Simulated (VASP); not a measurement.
Write the native input for VASP 6.6.1 that does the following.

```
Task                   : single point
Functional             : r2SCAN
Dispersion             : D4
Potentials or basis    : VASP PAW PBE potentials, release 64 (Yb)
Cutoff                 : 800 eV
k mesh                 : 4 × 4 × 4
Occupations            : fermi-dirac, width 0.15 eV
Spin                   : no spin polarisation
Dipole correction      : no
Further INCAR settings : ALGO = Normal; EDIFF = 1e-06; NBANDS = 18
```

The system is Yb.

```
CELL_PARAMETERS angstrom
-2.15148 2.15148 2.15148
2.15148 -2.15148 2.15148
2.15148 2.15148 -2.15148
ATOMIC_POSITIONS crystal
Yb 0.00000 0.00000 0.00000
```

This isn't the form of Yb at room conditions, which is fcc.

The input as run:

POSCAR

```
Yb
1.0
   -2.1514830000      2.1514830000      2.1514830000
    2.1514830000     -2.1514830000      2.1514830000
    2.1514830000      2.1514830000     -2.1514830000
Yb
1
Direct
    0.0000000000      0.0000000000      0.0000000000
```

INCAR.step1

```
SYSTEM = Yb
ALGO     = Normal         ! electronic algorithm
EDIFF    = 1E-5           ! SCF threshold, eV
ENCUT    = 800            ! plane-wave cutoff, eV
GGA      = PE             ! functional
GGA_COMPAT= .False.      
ISMEAR   = -1             ! smearing method
LASPH    = .True.         ! aspherical terms in the spheres
LCHARG   = .False.        ! write CHGCAR
LMAXMIX  = 6              ! l up to which the mixer works
LREAL    = .False.        ! projectors in reciprocal space
LWAVE    = .True.         ! write WAVECAR
NBANDS   = 18             ! bands
NELM     = 200            ! most SCF steps
PREC     = Accurate       ! precision mode
SIGMA    = 0.15           ! smearing width, eV
```

INCAR.step2

```
SYSTEM = Yb
ALGO     = Normal         ! electronic algorithm
EDIFF    = 1E-6           ! SCF threshold, eV
ENCUT    = 800            ! plane-wave cutoff, eV
GGA_COMPAT= .False.      
ISIF     = 2              ! what is computed and relaxed
ISMEAR   = -1             ! smearing method
ISTART   = 1            
IVDW     = 13             ! dispersion correction
LASPH    = .True.         ! aspherical terms in the spheres
LCHARG   = .False.        ! write CHGCAR
LMAXMIX  = 6              ! l up to which the mixer works
LMIXTAU  = .True.       
LREAL    = .False.        ! projectors in reciprocal space
LWAVE    = .False.        ! write WAVECAR
METAGGA  = R2SCAN         ! meta-GGA
NBANDS   = 18             ! bands
NELM     = 200            ! most SCF steps
PREC     = Accurate       ! precision mode
SIGMA    = 0.15           ! smearing width, eV
VDW_A1   = 0.51559235   
VDW_A2   = 5.77342911   
VDW_S6   = 1.0          
VDW_S8   = 0.6018749
```

KPOINTS

```
k-points
0
Gamma
  4 4 4
  0 0 0
```

Potentials or basis: VASP PAW PBE potentials, release 64 (Yb).

Command:

```sh
$ cat potpaw_PBE.64/Yb/POTCAR > POTCAR
$ cp INCAR.step1 INCAR
$ mpirun -np 1 vasp_std > vasp.out
$ cp INCAR.step2 INCAR
$ mpirun -np 1 vasp_std > vasp.out
```

It gave:

- Pressure: -0.1 GPa
- Band gap on the k mesh: zero (bands 12 and 13 overlap by 0.73 eV)
- Dispersion energy per atom: -0.053 eV

Caveat: the k points lie up to 0.52 Å⁻¹ apart, too coarse for converged energies and pressures of a metal; the PAW data sets were made with another functional, which shifts forces and pressure a little; spin-orbit coupling is left out, which moves the levels of the heavy elements.

Run time: 100 s on 1 thread of AMD EPYC 7R13 (shared host), peak memory 0.23 GiB.
